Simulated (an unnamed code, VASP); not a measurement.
## Two plane-wave programs on TaS2

The input INCAR:

```
  ALGO = Normal
  DIPOL = 0.5 0.5 0.380
  EDIFF = 1E-6
  ENCUT = 400
  GGA = PS
  GGA_COMPAT = False
  IDIPOL = 3
  ISIF = 2
  ISMEAR = 0
  IVDW = 12
  LASPH = True
  LCHARG = True
  LDIPOL = True
  LELF = True
  LREAL = False
  LVACPOTAV = True
  LVHAR = True
  LWAVE = False
  NBANDS = 18
  NELM = 120
  NELMDL = -8
  PREC = Accurate
  SIGMA = 0.04
```

KPOINTS

```
k-points
0
Gamma
  12 12 1
```

Contents of POSCAR:

```
TaS2
1.0
    3.2277827232      0.0000000000      0.0000000000
   -1.6138913616      2.7953418362      0.0000000000
    0.0000000000      0.0000000000     24.5200000000
S Ta
2 1
Direct
    0.6666666667      0.3333333333      0.3160428094
    0.6666666667      0.3333333333      0.4446196683
    0.3333333333      0.6666666667      0.3804580376
```

Input for the unnamed code:

```yaml
crystal:
  lattice:
    - [3.2277827232, 0.0, 0.0]
    - [-1.6138913616, 2.7953418362, 0.0]
    - [0.0, 0.0, 24.52]
  atoms:
    - { symbol: S, position: [0.6666666667, 0.3333333333, 0.3160428094] }
    - { symbol: Ta, position: [0.3333333333, 0.6666666667, 0.3804580376] }
    - { symbol: S, position: [0.6666666667, 0.3333333333, 0.4446196683] }
basis:
  ecutwfc: 420
kpoints:
  mp_grid: { grid: [12, 12, 1] }
hamiltonian:
  xc: pbesol
  dispersion: d3bj
  pseudopotentials: { kind: paw, paw: { folder: soft_1 } }
scf:
  occupations: { method: gaussian, width: 0.04 }
  n_extra_bands: 7
  max_iter: 160
output:
  forces: true
  eigenvalues: true
efield:
  axis: 3
  dipole_correction: true
```

Alike in both runs: task single point; functional PBEsol; dispersion D3(BJ); k mesh 12 × 12 × 1; occupations gaussian, width 0.04 eV; no spin polarisation.

|  | VASP | unnamed code |
| --- | --- | --- |
| version | VASP 6.6.1 | unnamed code |
| potentials or method | VASP PAW PBE potentials, release 64 (S, Ta_pv), cutoff 400 eV | scalar-relativistic, plane waves, PAW |
| valence electrons in the cell | 23 | 25 |

The unnamed code gave:

| Item | Value |
| --- | --- |
| gap on the k mesh at the Fermi level (eV) | none |
| rms of the force components (eV/Å) | 0.034 |

Task: Which values does VASP return?

Result: gap on the k mesh at the Fermi level (eV): none; rms of the force components (eV/Å): 0.039.

VASP's potentials were made for PBE, not for PBEsol, and the unnamed code warns of the same on its side. A gap of «none» marks a metal or a gap that the smearing closes. VASP's potentials hold 23 valence electrons a cell and the unnamed code's 25, so a difference there can come from the potentials and not from the codes.

Spin-orbit coupling is off throughout.

Run times:

|  | unnamed code | VASP |
| --- | --- | --- |
| wall time | 3.9 s | not given |
| run on | 2 threads | 1 core |
| processor | AMD EPYC 7R43 (Zen 3) | Intel Xeon Platinum 8259CL (Skylake/Cascade Lake) |
| launch command | `dft run input.yaml --threads 2 --pin off --max-ram 5120MiB --backend cpu --events-out ev --progress --plain --runs-dir out` | `mpirun -np 1 vasp_std > vasp.out` |

Each time is that of a single run on a host shared with other jobs, which can slow it. A time includes anything else that the run computed. The unnamed code was a development build.
